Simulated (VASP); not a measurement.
# Al4VN2 (C2/m) in VASP: single point with PBE

Aim: the single point of Al4VN2 with PBE.

All numbers are computed with VASP 6.6.1; they aren't measurements. Logs are shortened: lines on timing, memory, paths and dates and some standing lists are left out, and cuts for length are marked.

### 1 The cell of the first run

The typed cell holds 7 atoms: a = 2.876 Å, b = 2.876 Å, c = 11.789 Å, α = 97.03°, β = 97.03°, γ = 60.00°.

### 2 Single point, PBE

File INCAR:

```
  ALGO = Normal
  EDIFF = 1E-6
  ENCUT = 520
  GGA = PE
  ISIF = 2
  ISMEAR = 0
  LASPH = True
  LCHARG = False
  LREAL = False
  LWAVE = False
  NBANDS = 26
  NELM = 100
  PREC = Accurate
  SIGMA = 0.1
```

File KPOINTS:

```
k-points
0
Gamma
  12 12 4
```

File POSCAR:

```
Al4VN2
1.0
    2.4904231520     -1.4378566690      0.0077385150
    2.4904231520      1.4378566690      0.0077385150
   -1.7019311136      0.0000000000     11.6650905250
Al V N
4 1 2
Direct
    0.9024301757      0.9024301757      0.7066272487
    0.0975698243      0.0975698243      0.2933727513
    0.6342344189      0.6342344189      0.9024014334
    0.3657655811      0.3657655811      0.0975985666
    0.5000000000      0.5000000000      0.5000000000
    0.7949311071      0.7949311071      0.3851629525
    0.2050688929      0.2050688929      0.6148370475
```

Potentials or basis: VASP PAW PBE potentials, release 64 (Al, V_sv, N).

Started as:

```console
$ cat potpaw_PBE.64/Al/POTCAR potpaw_PBE.64/V_sv/POTCAR potpaw_PBE.64/N/POTCAR > POTCAR
$ mpirun -np 1 vasp_std > vasp.out
```

OUTCAR:

```text
EDIFF = 1E-6
   ENCUT = 520
   GGA = PE
   ISIF = 2
   ISMEAR = 0
   LASPH = True
   LREAL = False
   NELM = 100
   PREC = Accurate

 ion  position               nearest neighbor table
   1  0.902  0.902  0.707-   7 1.98   7 1.98   7 1.98   3 2.82   3 2.82   3 2.83   5 2.93   5 2.93
                             5 2.93
   2  0.098  0.098  0.293-   6 1.98   6 1.98   6 1.98   4 2.82   4 2.82   4 2.83   5 2.93   5 2.93
                             5 2.93
   3  0.634  0.634  0.902-   4 2.82   4 2.82   4 2.82   1 2.82   1 2.82   1 2.83
   4  0.366  0.366  0.098-   3 2.82   3 2.82   3 2.82   2 2.82   2 2.82   2 2.83
   5  0.500  0.500  0.500-   7 2.13   7 2.13   6 2.13   6 2.13   6 2.13   7 2.13   1 2.93   2 2.93
                             1 2.93   2 2.93   1 2.93   2 2.93
   6  0.795  0.795  0.385-   2 1.98   2 1.98   2 1.98   5 2.13   5 2.13   5 2.13
   7  0.205  0.205  0.615-   1 1.98   1 1.98   1 1.98   5 2.13   5 2.13   5 2.13

  LATTYP: Found a base centered monoclinic cell.
 ALAT       =     4.9808703499
 B/A-ratio  =     0.5773515743
 C/A-ratio  =     2.3667735535
 COS(beta)  =    -0.1412955845

  Lattice vectors:

 A1 = (   2.4904231520,  -1.4378566690,   0.0077385150)
 A2 = (   2.4904231520,   1.4378566690,   0.0077385150)
 A3 = (  -1.7019311136,   0.0000000000,  11.6650905250)

Analysis of symmetry for initial positions (statically):
=====================================================================
 Subroutine PRICEL returns:
 Original cell was already a primitive cell.

 Routine SETGRP: Setting up the symmetry group for a
 base centered monoclinic supercell.

 Subroutine GETGRP returns: Found  4 space group operations
 (whereof  4 operations were pure point group operations)
 out of a pool of  4 trial point group operations.

The static configuration has the point symmetry C_2h.

Analysis of symmetry for dynamics (positions and initial velocities):
=====================================================================
 Subroutine PRICEL returns:
 Original cell was already a primitive cell.

 Routine SETGRP: Setting up the symmetry group for a
 base centered monoclinic supercell.

 Subroutine GETGRP returns: Found  4 space group operations
 (whereof  4 operations were pure point group operations)
 out of a pool of  4 trial point group operations.

The dynamic configuration has the point symmetry C_2h.

 Subroutine INISYM returns: Found  4 space group operations
 (whereof  4 operations are pure point group operations),
 and found     1 'primitive' translations

----------------------------------------------------------------------------------------

                                     Primitive cell

  volume of cell :      83.5803

  direct lattice vectors                    reciprocal lattice vectors
     2.490423152 -1.437856669  0.007738515     0.200678116 -0.347739807  0.029278841
     2.490423152  1.437856669  0.007738515     0.200678116  0.347739807  0.029278841
    -1.701931114  0.000000000 11.665090525    -0.000266256  0.000000000  0.085687020

  length of vectors
     2.875708462  2.875708462 11.788592218     0.402556741  0.402556741  0.085687434

  position of ions in fractional coordinates (direct lattice)
     0.902430176  0.902430176  0.706627249
     0.097569824  0.097569824  0.293372751
     0.634234419  0.634234419  0.902401433
     0.365765581  0.365765581  0.097598567
     0.500000000  0.500000000  0.500000000
     0.794931107  0.794931107  0.385162952
     0.205068893  0.205068893  0.614837048

  ion indices of the primitive-cell ions
   primitive index   ion index
                 1           1
                 2           2
                 3           3
                 4           4
                 5           5
                 6           6
                 7           7

----------------------------------------------------------------------------------------

 KPOINTS: k-points

Automatic generation of k-mesh.
 Grid dimensions read from file:
 generate k-points for:   12   12    4

 Generating k-lattice:

  Cartesian coordinates                     Fractional coordinates (reciprocal lattice)
     0.016723176 -0.028978317  0.002439903     0.083333333  0.000000000 -0.000000000
     0.016723176  0.028978317  0.002439903     0.000000000  0.083333333 -0.000000000
    -0.000066564  0.000000000  0.021421755     0.000000000  0.000000000  0.250000000

  Length of vectors
     0.033546395  0.033546395  0.021421859

  Shift w.r.t. Gamma in fractional coordinates (k-lattice)
     0.000000000  0.000000000  0.000000000

 Subroutine IBZKPT returns following result:
 ===========================================

 Found    164 irreducible k-points:

 Following reciprocal coordinates:
            Coordinates               Weight
  0.000000  0.000000  0.000000      1.000000
  0.083333 -0.000000  0.000000      4.000000
  0.166667  0.000000 -0.000000      4.000000
  0.250000 -0.000000 -0.000000      4.000000
  0.333333  0.000000 -0.000000      4.000000
  0.416667  0.000000 -0.000000      4.000000
[... 16 lines left out ...]
  0.500000  0.166667  0.000000      4.000000
 -0.416667  0.166667  0.000000      4.000000
 [... further k-points ...]
   k-points           NKPTS =    164   k-points in BZ     NKDIM =    164   number of bands    NBANDS=     26
   number of dos      NEDOS =    301   number of ions     NIONS =      7
   total plane-waves  NPLWV =  51840
   dimension x,y,z NGX =    24 NGY =   24 NGZ =   90
   dimension x,y,z NGXF=    48 NGYF=   48 NGZF=  180
   ions per type =               4   1   2
   NGX,Y,Z   is equivalent  to a cutoff of  13.87, 13.87, 12.69 a.u.
   NGXF,Y,Z  is equivalent  to a cutoff of  27.75, 27.75, 25.38 a.u.
 SYSTEM =  unknown system
   PREC   = accura    normal or accurate (medium, high low for compatibility)
   ISTART =      0    job   : 0-new  1-cont  2-samecut
   ICHARG =      2    charge: 1-file 2-atom 10-const
   ISPIN  =      1    spin polarized calculation?
   LNONCOLLINEAR =      F non collinear calculations
   LSORBIT =      F    spin-orbit coupling
   LASPH  =      T    aspherical Exc in radial PAW
   ENCUT  =  520.0 eV  38.22 Ry    6.18 a.u.   5.35  5.35 21.92*2*pi/ulx,y,z
   NELM   =    100;   NELMIN=  2; NELMDL= -5     # of ELM steps
   EDIFF  = 0.1E-05   stopping-criterion for ELM
   LREAL  =      F    real-space projection
   EDIFFG = 0.1E-04   stopping-criterion for IOM
   NSW    =      0    number of steps for IOM
   IBRION =     -1    ionic relax: 0-MD 1-quasi-New 2-CG
   NFREE  =      0    steps in history (QN), initial steepest desc. (CG)
   ISIF   =      2    stress and relaxation
   ISYM   =      2    0-nonsym 1-usesym 2-fastsym
   POTIM  = 0.5000    time-step for ionic-motion
   TEBEG  =    0.0;   TEEND  =   0.0 temperature during run
   PSTRESS=    0.0 pullay stress
   NELECT =      35.0000    total number of electrons
   NUPDOWN=      -1.0000    fix difference up-down
   EMIN   =  10.00;   EMAX   =-10.00  energy-range for DOS
   EFERMI =   0.00;   METHOD = LEGACY
   ISMEAR =     0;   SIGMA  =   0.10  broadening in eV -4-tet -1-fermi 0-gaus
   EFERMI_NEDOS =   21; number of points for ismear=-14 and -15
   IALGO  =     38    algorithm
   IMIX   =      4    mixing-type and parameters
     AMIX     =   0.40;   BMIX     =  1.00
     AMIX_MAG =   1.60;   BMIX_MAG =  1.00
  volume/ion in A,a.u.               =      11.94        80.58
  Fermi-wavevector in a.u.,A,eV,Ry     =   1.224794  2.314525 20.410367  1.500120
  Thomas-Fermi vector in A             =   2.359855
   LORBIT       =      0    0 simple, 1 ext, 2 COOP (PROOUT), +10 PAW based schemes
   GGA     = PE    functional components
   LHFCALC =     F    Hartree Fock is set to
   AEXX    =    0.0000 exact exchange contribution
   IVDW    =     0    specifies the selected vdW correction
   LEPSILON=     F    determine dielectric tensor
   LRPA    =     F    only Hartree local field effects (RPA)
 non-spin polarized calculation
 Gauss-broadening in eV      SIGMA  =   0.10
  energy-cutoff  :      520.00
  volume of cell :       83.58
 maximum number of plane-waves:      2287
 NGX is ok and might be reduce to    24
   NGX = 11   NGY = 11   NGZ = 43

 number of electron      35.0000007 magnetization

 Free energy of the ion-electron system (eV)
  ---------------------------------------------------
  ext. energy  EPLUGINS =         0.00000000
  ---------------------------------------------------
  free energy    TOTEN  =       -44.27048738 eV

  energy without entropy =      -44.25320870  energy(sigma->0) =      -44.26184804

 E-fermi :   9.5366     XC(G=0): -11.3288

 val. band max:        9.5363351021   @ k =   0.3333   0.2500   0.0000
 cond. band min:       9.5395462367   @ k =  -0.0833   0.0000   0.2500
 fundamental gap:      0.0032111346
 Fermi energy:         9.5365981689

 k-point     1 :       0.0000    0.0000    0.0000
  band No.  band energies     occupation
      1     -55.5018      2.00000
      2     -29.4147      2.00000
      3     -29.1649      2.00000
      4     -29.1646      2.00000
      5      -8.4011      2.00000
      6      -7.6550      2.00000
[... 18 lines left out ...]
     25      18.1158      0.00000
     26      19.8018      0.00000

 k-point     2 :       0.0833   -0.0000    0.0000
  band No.  band energies     occupation
      1     -55.4982      2.00000
      2     -29.4093      2.00000
      3     -29.1912      2.00000
      4     -29.1705      2.00000
      5      -8.2861      2.00000
      6      -7.5772      2.00000
[... 18 lines left out ...]
     25      17.7484      0.00000
     26      18.0286      0.00000

 k-point     3 :       0.1667    0.0000   -0.0000
  band No.  band energies     occupation
      1     -55.4883      2.00000
      2     -29.3947      2.00000
      3     -29.2627      2.00000
      4     -29.1866      2.00000
      5      -7.9547      2.00000
      6      -7.3544      2.00000
[... 572 lines left out ...]
 k-point    23 :       0.5000    0.1667    0.0000
  band No.  band energies     occupation
      1     -55.4475      2.00000
      2     -29.4995      2.00000
      3     -29.3346      2.00000
      4     -29.3026      2.00000
      5      -6.2704      2.00000
      6      -6.1084      2.00000
[... 18 lines left out ...]
     25      12.9895      0.00000
     26      13.3219      0.00000

 k-point    24 :      -0.4167    0.1667    0.0000
  band No.  band energies     occupation
      1     -55.4443      2.00000
      2     -29.5161      2.00000
      3     -29.3298      2.00000
      4     -29.3132      2.00000
      5      -6.1500      2.00000
      6      -5.9247      2.00000
[... 18 lines left out ...]
     25      13.1732      0.00000
     26      13.6119      0.00000

 [... further k-points ...]

------------------------ aborting loop because EDIFF is reached ----------------------------------------

  FORCE on cell =-STRESS in cart. coord.  units (eV):
  Direction    XX          YY          ZZ          XY          YZ          ZX
  --------------------------------------------------------------------------------------
  -------------------------------------------------------------------------------------
  Total        0.0213327      0.0203148     -0.0138983      0.0000000      0.0000000      0.0061531
  in kB        0.4089342      0.3894202     -0.2664207      0.0000000      0.0000000      0.1179515
  external PRESSURE =       0.1773112 kB  Pullay stress =       0.0000000 kB

 VOLUME and BASIS-vectors are now :
 -----------------------------------------------------------------------------
  energy-cutoff  :      520.00
  volume of cell :       83.58
      direct lattice vectors                 reciprocal lattice vectors
     2.490423152 -1.437856669  0.007738515     0.200678116 -0.347739807  0.029278841
     2.490423152  1.437856669  0.007738515     0.200678116  0.347739807  0.029278841
    -1.701931114  0.000000000 11.665090525    -0.000266256  0.000000000  0.085687020

 POSITION                                       TOTAL-FORCE (eV/Angst)
 -----------------------------------------------------------------------------------
      3.29224      0.00000      8.25684        -0.000432     -0.000000     -0.013155
     -0.01332      0.00000      3.42373         0.000432     -0.000000      0.013155
      1.62320      0.00000     10.53641         0.000014     -0.000000      0.000757
      1.65572      0.00000      1.14416        -0.000014     -0.000000     -0.000757
      1.63946      0.00000      5.84028        -0.000000      0.000000      0.000000
      3.30391      0.00000      4.50526         0.000609     -0.000000     -0.039772
     -0.02499      0.00000      7.17530        -0.000609     -0.000000      0.039772
 -----------------------------------------------------------------------------------
    total drift:                                0.000000      0.000000     -0.000000

  FREE ENERGIE OF THE ION-ELECTRON SYSTEM (eV)
  ---------------------------------------------------
  free  energy   TOTEN  =       -44.2704873776 eV

  energy  without entropy=      -44.2532087036  energy(sigma->0) =      -44.26184804
```

It took 10 min on 1 thread of Intel Xeon 8259CL, shared host; peak memory 0.46 GiB.

Results:

```
Free energy            : -44.2705 eV
Pressure               : 0.0 GPa
Largest force          : 0.040 eV/Å
Band gap on the k mesh : zero (an odd number of electrons rules out a gap without spin polarisation)
```

Forces on the atoms (eV/Å):
```
Al   0.000  0.000 -0.013
Al   0.000  0.000  0.013
Al   0.000  0.000  0.001
Al   0.000  0.000 -0.001
V    0.000  0.000  0.000
N    0.001  0.000 -0.040
N   -0.001  0.000  0.040
```

Caveat: the run has no spin polarisation. With open d or f shells a metallic result of PBE can be an artefact of self-interaction; +U or a hybrid may open a gap.
